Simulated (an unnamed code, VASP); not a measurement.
# Two plane-wave programs on CuO

Contents of INCAR:

```
ALGO = Normal ; EDIFF = 1E-7
ENCUT = 520 ; GGA = PS
ISIF = 2 ; ISMEAR = -1
LASPH = True ; LCHARG = False
LDAU = True ; LDAUJ = 0 0
LDAUL = 2 -1 ; LDAUPRINT = 1
LDAUTYPE = 2 ; LDAUU = 4.5 0
LMAXMIX = 4 ; LREAL = False
LWAVE = False ; NBANDS = 25
NELM = 150 ; PREC = Accurate
SIGMA = 0.05
```

KPOINTS

```
k-points
0
Gamma
  10 10 5
```

The input POSCAR:

```
CuO
1.0
    2.3446497600     -1.7133998200      0.0000000000
    2.3446497600      1.7133998200      0.0000000000
   -0.8605499100      0.0000000000      5.0594394800
Cu O
2 2
Direct
    0.0032000000      0.4968000000      0.0000000000
    0.4968000000      0.0032000000      0.5000000000
    0.5714000000      0.4056000000      0.2537000000
    0.4056000000      0.5714000000      0.7537000000
```

Contents of input.yaml:

```yaml
crystal:
  lattice:
    - [2.34464976, -1.71339982, 0.0]
    - [2.34464976, 1.71339982, 0.0]
    - [-0.86054991, 0.0, 5.05943948]
  atoms:
    - { symbol: Cu, position: [0.0032, 0.4968, 0.0] }
    - { symbol: Cu, position: [0.4968, 0.0032, 0.5] }
    - { symbol: O, position: [0.5714, 0.4056, 0.2537] }
    - { symbol: O, position: [0.4056, 0.5714, 0.7537] }
hamiltonian:
  xc: pbesol
  pseudopotentials: { kind: paw }
  hubbard: { sites: [{ species: Cu, l: d, u_eff: 4.5 }] }
kpoints:
  mp_grid: { grid: [10, 10, 5] }
  band_path:
    path:
      - [[0.0, 0.0, 0.0], [-0.5, -0.5, 0.0], [-0.5249461988, -0.5249461988, 0.3256423996], [-0.5, -0.5, 0.5], [-0.6336779992, -0.3663220008, 0.5]]
      - [[-0.3663220008, 0.3663220008, 0.5], [0.0, 0.0, 0.5], [-0.4750538012, -0.4750538012, 0.6743576004]]
      - [[-0.5, -0.5, 0.0], [-0.612631459, -0.387368541, 0.0]]
      - [[-0.387368541, 0.387368541, 0.0], [0.0, 0.0, 0.0], [-0.5, 0.0, 0.0]]
      - [[-0.5, 0.0, 0.5], [0.0, 0.0, 0.0]]
    npoints: 14
scf:
  occupations: { method: fermi_dirac, width: 0.05 }
  n_extra_bands: 10
output:
  forces: true
  stress: true
  eigenvalues: true
  fatbands: false
```

Alike in both runs: functional PBEsol; k mesh 10 × 10 × 5; occupations fermi-dirac, width 0.05 eV; no spin polarisation; Hubbard terms Cu d U = 4.5 eV.

|  | VASP | unnamed code |
| --- | --- | --- |
| version | VASP 6.6.1 | unnamed code |
| potentials or method | VASP PAW PBE potentials, release 64 (Cu, O) | unnamed-code PAW |
| plane-wave cutoff (eV) | 520 | 420 |
| valence electrons in the cell | 34 | 50 |
| task | single point | band structure |

|  | VASP | unnamed code | unnamed code less VASP |
| --- | --- | --- | --- |
| gap on the k mesh at the Fermi level (eV) | none | none | - |
| pressure (GPa) | -5.6 | -0.6 | +5.03 |
| traceless stress, the component that is largest in VASP (GPa) | 2.09 | 1.23 | -0.860 |
| rms of the force components (eV/Å) | 0.391 | 0.445 | +0.0541 |

VASP's potentials were made for PBE, not for PBEsol. The programs project onto different local orbitals, so the same U acts differently, and such runs can settle in different states. Atom by atom the forces differ by 0.064 eV/Å (rms over components). A gap of «none» marks a metal or a gap that the smearing closes. VASP's potentials hold 34 valence electrons a cell and the unnamed code's 50, so a difference there can come from the potentials and not from the codes.

Time and hardware:

|  | VASP | unnamed code |
| --- | --- | --- |
| wall time | not given | 15 s |
| run on | 1 core | 2 threads |
| processor | AMD EPYC 7R43 (Zen 3) | Arm Neoverse V2 |
| launch command | `mpirun -np 1 vasp_std > vasp.out` | `dft run input.yaml --threads 2 --pin off --max-ram 5632MiB --backend cpu --events-out ev --progress --plain --runs-dir out` |

Each time is that of a single run on a shared host, so it is rough. A run may also have computed things that aren't shown. The unnamed code was a development build.
